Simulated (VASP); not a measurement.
# HfOs3 (Pm-3m) in VASP: single point with PBE

Aim: the single point of HfOs3 with PBE.

Program: VASP 6.6.1. These are calculated values, not measurements. Logs are shortened: lines on timing, memory, paths and dates and some standing lists are left out, and cuts for length are marked.

## Step 1: The cell of the first run

It takes space group Pm-3m (No. 221, cubic). The conventional cell has a = 3.974 Å, b = 3.974 Å, c = 3.974 Å, α = 90.00°, β = 90.00°, γ = 90.00°. Within 3.7 Å of Hf (site symmetry m-3m) lie 12 Os at 2.81 Å. Within 3.7 Å of Os (site symmetry 4/mmm) lie 4 Hf at 2.81 Å and 8 Os at 2.81 Å.

## Step 2: Single point, PBE

Contents of INCAR:

```
SYSTEM = HfOs3
ALGO = Normal
EDIFF = 1E-6
ENCUT = 600
GGA = PE
GGA_COMPAT = .False.
ISIF = 2
ISMEAR = 1
LASPH = .True.
LCHARG = .False.
LREAL = .False.
LWAVE = .False.
NBANDS = 25
NELM = 120
PREC = Accurate
SIGMA = 0.1
```

Contents of KPOINTS:

```
k-points
0
Gamma
  6 6 6
  0 0 0
```

Contents of POSCAR:

```
HfOs3
1.0
    3.9735610000      0.0000000000      0.0000000000
    0.0000000000      3.9735610000      0.0000000000
    0.0000000000      0.0000000000      3.9735610000
Hf Os
1 3
Direct
    0.0000000000      0.0000000000      0.0000000000
    0.5000000000      0.5000000000      0.0000000000
    0.5000000000      0.0000000000      0.5000000000
    0.0000000000      0.5000000000      0.5000000000
```

Potentials or basis: VASP PAW PBE potentials, release 64 (Hf_pv, Os).

Command:

```bash
$ cat potpaw_PBE.64/Hf_pv/POTCAR potpaw_PBE.64/Os/POTCAR > POTCAR
$ mpirun -np 1 vasp_std > vasp.out
```

OUTCAR:

```text
SYSTEM = HfOs3
   EDIFF = 1E-6
   ENCUT = 600
   GGA = PE
   ISIF = 2
   ISMEAR = 1
   LASPH = .True.
   LREAL = .False.
   NELM = 120
   PREC = Accurate

 ion  position               nearest neighbor table
   1  0.000  0.000  0.000-   2 2.81   3 2.81   4 2.81   3 2.81   4 2.81   2 2.81   4 2.81   4 2.81
                             2 2.81   3 2.81   3 2.81   2 2.81
   2  0.500  0.500  0.000-   1 2.81   3 2.81   4 2.81   3 2.81   4 2.81   1 2.81   3 2.81   3 2.81
                             1 2.81   4 2.81   4 2.81   1 2.81
   3  0.500  0.000  0.500-   1 2.81   2 2.81   4 2.81   1 2.81   2 2.81   2 2.81   4 2.81   2 2.81
                             1 2.81   4 2.81   1 2.81   4 2.81
   4  0.000  0.500  0.500-   1 2.81   2 2.81   3 2.81   1 2.81   2 2.81   1 2.81   3 2.81   1 2.81
                             2 2.81   3 2.81   2 2.81   3 2.81

  LATTYP: Found a simple cubic cell.
 ALAT       =     3.9735610000

  Lattice vectors:

 A1 = (   3.9735610000,   0.0000000000,   0.0000000000)
 A2 = (   0.0000000000,   3.9735610000,   0.0000000000)
 A3 = (   0.0000000000,   0.0000000000,   3.9735610000)

Analysis of symmetry for initial positions (statically):
=====================================================================
 Subroutine PRICEL returns:
 Original cell was already a primitive cell.

 Routine SETGRP: Setting up the symmetry group for a
 simple cubic supercell.

 Subroutine GETGRP returns: Found 48 space group operations
 (whereof 48 operations were pure point group operations)
 out of a pool of 48 trial point group operations.

The static configuration has the point symmetry O_h .

Analysis of symmetry for dynamics (positions and initial velocities):
=====================================================================
 Subroutine PRICEL returns:
 Original cell was already a primitive cell.

 Routine SETGRP: Setting up the symmetry group for a
 simple cubic supercell.

 Subroutine GETGRP returns: Found 48 space group operations
 (whereof 48 operations were pure point group operations)
 out of a pool of 48 trial point group operations.

The dynamic configuration has the point symmetry O_h .

 Subroutine INISYM returns: Found 48 space group operations
 (whereof 48 operations are pure point group operations),
 and found     1 'primitive' translations

----------------------------------------------------------------------------------------

                                     Primitive cell

  volume of cell :      62.7393

  direct lattice vectors                    reciprocal lattice vectors
     3.973561000  0.000000000  0.000000000     0.251663432  0.000000000  0.000000000
     0.000000000  3.973561000  0.000000000     0.000000000  0.251663432  0.000000000
     0.000000000  0.000000000  3.973561000     0.000000000  0.000000000  0.251663432

  length of vectors
     3.973561000  3.973561000  3.973561000     0.251663432  0.251663432  0.251663432

  position of ions in fractional coordinates (direct lattice)
     0.000000000  0.000000000  0.000000000
     0.500000000  0.500000000  0.000000000
     0.500000000  0.000000000  0.500000000
     0.000000000  0.500000000  0.500000000

  ion indices of the primitive-cell ions
   primitive index   ion index
                 1           1
                 2           2
                 3           3
                 4           4

----------------------------------------------------------------------------------------

 KPOINTS: k-points

Automatic generation of k-mesh.
 Grid dimensions read from file:
 generate k-points for:    6    6    6

 Generating k-lattice:

  Cartesian coordinates                     Fractional coordinates (reciprocal lattice)
     0.041943905  0.000000000  0.000000000     0.166666667  0.000000000  0.000000000
     0.000000000  0.041943905  0.000000000     0.000000000  0.166666667  0.000000000
     0.000000000  0.000000000  0.041943905     0.000000000  0.000000000  0.166666667

  Length of vectors
     0.041943905  0.041943905  0.041943905

  Shift w.r.t. Gamma in fractional coordinates (k-lattice)
     0.000000000  0.000000000  0.000000000

 Subroutine IBZKPT returns following result:
 ===========================================

 Found     20 irreducible k-points:

 Following reciprocal coordinates:
            Coordinates               Weight
  0.000000  0.000000  0.000000      1.000000
  0.166667  0.000000  0.000000      6.000000
  0.333333  0.000000  0.000000      6.000000
  0.500000  0.000000  0.000000      3.000000
  0.166667  0.166667  0.000000     12.000000
  0.333333  0.166667  0.000000     24.000000
[... 12 lines left out ...]
  0.500000  0.500000  0.333333      6.000000
  0.500000  0.500000  0.500000      1.000000
   k-points           NKPTS =     20   k-points in BZ     NKDIM =     20   number of bands    NBANDS=     25
   number of dos      NEDOS =    301   number of ions     NIONS =      4
   total plane-waves  NPLWV =  32768
   dimension x,y,z NGX =    32 NGY =   32 NGZ =   32
   dimension x,y,z NGXF=    64 NGYF=   64 NGZF=   64
   ions per type =               1   3
   NGX,Y,Z   is equivalent  to a cutoff of  13.39, 13.39, 13.39 a.u.
   NGXF,Y,Z  is equivalent  to a cutoff of  26.78, 26.78, 26.78 a.u.
 SYSTEM =  HfOs3
   PREC   = accura    normal or accurate (medium, high low for compatibility)
   ISTART =      0    job   : 0-new  1-cont  2-samecut
   ICHARG =      2    charge: 1-file 2-atom 10-const
   ISPIN  =      1    spin polarized calculation?
   LNONCOLLINEAR =      F non collinear calculations
   LSORBIT =      F    spin-orbit coupling
   LASPH  =      T    aspherical Exc in radial PAW
   ENCUT  =  600.0 eV  44.10 Ry    6.64 a.u.   7.94  7.94  7.94*2*pi/ulx,y,z
   NELM   =    120;   NELMIN=  2; NELMDL= -5     # of ELM steps
   EDIFF  = 0.1E-05   stopping-criterion for ELM
   LREAL  =      F    real-space projection
   EDIFFG = 0.1E-04   stopping-criterion for IOM
   NSW    =      0    number of steps for IOM
   IBRION =     -1    ionic relax: 0-MD 1-quasi-New 2-CG
   NFREE  =      0    steps in history (QN), initial steepest desc. (CG)
   ISIF   =      2    stress and relaxation
   ISYM   =      2    0-nonsym 1-usesym 2-fastsym
   POTIM  = 0.5000    time-step for ionic-motion
   TEBEG  =    0.0;   TEEND  =   0.0 temperature during run
   PSTRESS=    0.0 pullay stress
   NELECT =      34.0000    total number of electrons
   NUPDOWN=      -1.0000    fix difference up-down
   EMIN   =  10.00;   EMAX   =-10.00  energy-range for DOS
   EFERMI =   0.00;   METHOD = LEGACY
   ISMEAR =     1;   SIGMA  =   0.10  broadening in eV -4-tet -1-fermi 0-gaus
   EFERMI_NEDOS =   21; number of points for ismear=-14 and -15
   IALGO  =     38    algorithm
   IMIX   =      4    mixing-type and parameters
     AMIX     =   0.40;   BMIX     =  1.00
     AMIX_MAG =   1.60;   BMIX_MAG =  1.00
  volume/ion in A,a.u.               =      15.68       105.85
  Fermi-wavevector in a.u.,A,eV,Ry     =   1.334713  2.522242 24.238222  1.781459
  Thomas-Fermi vector in A             =   2.463473
   LORBIT       =      0    0 simple, 1 ext, 2 COOP (PROOUT), +10 PAW based schemes
   GGA     = PE    functional components
   LHFCALC =     F    Hartree Fock is set to
   AEXX    =    0.0000 exact exchange contribution
   IVDW    =     0    specifies the selected vdW correction
   LEPSILON=     F    determine dielectric tensor
   LRPA    =     F    only Hartree local field effects (RPA)
 non-spin polarized calculation
 Methfessel and Paxton  Order N= 1 SIGMA  =   0.10
  energy-cutoff  :      600.00
  volume of cell :       62.74
 maximum number of plane-waves:      2176
 NGX is ok and might be reduce to    32

 number of electron      34.0000004 magnetization

 Free energy of the ion-electron system (eV)
  ---------------------------------------------------
  ext. energy  EPLUGINS =         0.00000000
  ---------------------------------------------------
  free energy    TOTEN  =       -44.07336436 eV

  energy without entropy =      -44.06964923  energy(sigma->0) =      -44.07212598

 E-fermi :   7.3524     XC(G=0): -13.2844

 val. band max:        7.3272866984   @ k =   0.3333   0.1667   0.0000
 cond. band min:       7.3613884445   @ k =   0.5000   0.5000   0.5000
 fundamental gap:      0.0341017461
 Fermi energy:         7.3523955011

 k-point     1 :       0.0000    0.0000    0.0000
  band No.  band energies     occupation
      1     -22.2706      2.00000
      2     -22.2706      2.00000
      3     -22.2706      2.00000
      4      -1.8439      2.00000
      5       1.3650      2.00000
      6       1.5098      2.00000
[... 17 lines left out ...]
     24      12.7864      0.00000
     25      14.5413      0.00000

 k-point     2 :       0.1667    0.0000    0.0000
  band No.  band energies     occupation
      1     -22.2915      2.00000
      2     -22.2743      2.00000
      3     -22.2743      2.00000
      4      -1.4375      2.00000
      5       1.5843      2.00000
      6       1.7533      2.00000
[... 17 lines left out ...]
     24      12.5087      0.00000
     25      14.4967      0.00000

 k-point     3 :       0.3333    0.0000    0.0000
  band No.  band energies     occupation
      1     -22.3328      2.00000
      2     -22.2817      2.00000
      3     -22.2817      2.00000
      4      -0.3225      2.00000
      5       1.8204      2.00000
      6       2.4436      2.00000
[... 17 lines left out ...]
     24      11.9059      0.00000
     25      14.3926      0.00000

 k-point     4 :       0.5000    0.0000    0.0000
  band No.  band energies     occupation
      1     -22.3532      2.00000
      2     -22.2854      2.00000
      3     -22.2854      2.00000
      4       0.8796      2.00000
      5       1.3638      2.00000
      6       2.8996      2.00000
[... 17 lines left out ...]
     24      11.6570      0.00000
     25      14.3566      0.00000

 k-point     5 :       0.1667    0.1667    0.0000
  band No.  band energies     occupation
      1     -22.2999      2.00000
      2     -22.2855      2.00000
      3     -22.2779      2.00000
      4      -1.0549      2.00000
      5       1.8516      2.00000
      6       2.0008      2.00000
[... 17 lines left out ...]
     24      12.6534      0.00000
     25      13.4057      0.00000

 k-point     6 :       0.3333    0.1667    0.0000
  band No.  band energies     occupation
      1     -22.3305      2.00000
      2     -22.2936      2.00000
      3     -22.2852      2.00000
      4       0.0003      2.00000
      5       2.1521      2.00000
      6       2.6036      2.00000
[... 17 lines left out ...]
     24      11.9576      0.00000
     25      13.1205      0.00000
[... 281 lines left out ...]
 k-point    17 :       0.3333    0.3333    0.3333
  band No.  band energies     occupation
      1     -22.3241      2.00000
      2     -22.3030      2.00000
      3     -22.3030      2.00000
      4       1.0575      2.00000
      5       2.1283      2.00000
      6       2.1283      2.00000
[... 17 lines left out ...]
     24      11.8066      0.00000
     25      13.7476      0.00000

 k-point    18 :       0.5000    0.3333    0.3333
  band No.  band energies     occupation
      1     -22.3161      2.00000
      2     -22.3132      2.00000
      3     -22.2992      2.00000
      4       1.3751      2.00000
      5       1.5930      2.00000
      6       1.9676      2.00000
[... 17 lines left out ...]
     24      11.8752      0.00000
     25      12.9647      0.00000

 k-point    19 :       0.5000    0.5000    0.3333
  band No.  band energies     occupation
      1     -22.3098      2.00000
      2     -22.3098      2.00000
      3     -22.3023      2.00000
      4       1.4539      2.00000
      5       1.4589      2.00000
      6       1.4589      2.00000
[... 17 lines left out ...]
     24      11.8560      0.00000
     25      12.8520      0.00000

 k-point    20 :       0.5000    0.5000    0.5000
  band No.  band energies     occupation
      1     -22.3035      2.00000
      2     -22.3035      2.00000
      3     -22.3035      2.00000
      4       1.1958      2.00000
      5       1.1958      2.00000
      6       1.1958      2.00000
[... 17 lines left out ...]
     24      12.1033      0.00000
     25      12.1033      0.00000

------------------------ aborting loop because EDIFF is reached ----------------------------------------

  FORCE on cell =-STRESS in cart. coord.  units (eV):
  Direction    XX          YY          ZZ          XY          YZ          ZX
  --------------------------------------------------------------------------------------
  -------------------------------------------------------------------------------------
  Total        0.0138199      0.0138199      0.0138199     -0.0000000      0.0000000     -0.0000000
  in kB        0.3529189      0.3529189      0.3529189     -0.0000000      0.0000000     -0.0000000
  external PRESSURE =       0.3529189 kB  Pullay stress =       0.0000000 kB

 VOLUME and BASIS-vectors are now :
 -----------------------------------------------------------------------------
  energy-cutoff  :      600.00
  volume of cell :       62.74
      direct lattice vectors                 reciprocal lattice vectors
     3.973561000  0.000000000  0.000000000     0.251663432  0.000000000  0.000000000
     0.000000000  3.973561000  0.000000000     0.000000000  0.251663432  0.000000000
     0.000000000  0.000000000  3.973561000     0.000000000  0.000000000  0.251663432

 POSITION                                       TOTAL-FORCE (eV/Angst)
 -----------------------------------------------------------------------------------
      0.00000      0.00000      0.00000         0.000000      0.000000      0.000000
      1.98678      1.98678      0.00000         0.000000      0.000000      0.000000
      1.98678      0.00000      1.98678         0.000000      0.000000      0.000000
      0.00000      1.98678      1.98678         0.000000      0.000000      0.000000
 -----------------------------------------------------------------------------------
    total drift:                                0.000000     -0.000000     -0.000000

  FREE ENERGIE OF THE ION-ELECTRON SYSTEM (eV)
  ---------------------------------------------------
  free  energy   TOTEN  =       -44.0733643561 eV

  energy  without entropy=      -44.0696492280  energy(sigma->0) =      -44.07212598
```

Wall time 23 s (1 thread of Intel Xeon (Emerald Rapids), shared host); peak memory 0.19 GiB.

Results:

```
Free energy            : -44.0734 eV
Pressure               : 0.0 GPa
Band gap on the k mesh : zero (bands 17 and 18 overlap by 3.99 eV)
```

Caveat: spin-orbit coupling is left out, which moves the levels of the heavy elements.

The gap in the log of VASP goes by the Fermi energy; the results here count the filled bands.